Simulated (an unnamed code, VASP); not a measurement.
One calculation of Br, two programs

```xyz
4
Lattice="2.8539 1.6477 5.5651 -2.8539 1.6477 5.5651 0.0000 -3.2955 5.5651" Properties=species:S:1:pos:R:3 pbc="T T T"
Br    0.0000    0.0000    2.5229
Br    0.0000    0.0000   14.1724
Br    0.0000    0.0000    8.3477
Br    0.0000    0.0000    0.0000
```

Alike in both runs: functional PBE; k mesh 6 × 6 × 6; occupations gaussian, width 0.1 eV; no spin polarisation.

The unnamed code relaxed the structure, and its values are those at the end. VASP's run is a single point on that final structure, the one shown.

|  | VASP | unnamed code |
| --- | --- | --- |
| version | VASP 6.6.1 | unnamed code |
| potentials or method | VASP PAW PBE potentials, release 64 (Br) | scalar-relativistic, plane waves, PAW |
| plane-wave cutoff (eV) | 520 | 420 |
| valence electrons in the cell | 28 | 28 |

The unnamed code gave:

- gap on the k mesh at the Fermi level (eV): none
- pressure (GPa): 0.0
- rms of the force components (eV/Å): 0.005

Which values does VASP return?

gap on the k mesh at the Fermi level (eV): none; pressure (GPa): 0.0; rms of the force components (eV/Å): 0.004.

A gap of «none» marks a metal or a gap that the smearing closes. The functional is the same, so the differences come from potentials, cutoffs and numerics.

Run times:

|  | unnamed code | VASP |
| --- | --- | --- |
| wall time | 11 s | not given |
| run on | 1 thread | 1 core |
| processor | Arm Neoverse V2 | Intel Xeon 8259CL |
| launch command | `dft run input.yaml --threads 1 --pin off --max-ram 2560MiB --backend cpu --events-out ev --progress --plain --runs-dir out` | `mpirun -np 1 vasp_std > vasp.out` |

Each time is that of a single run on a shared host, so it is rough. The unnamed code's time covers its whole relaxation, of 2 steps. The unnamed code was a development build.
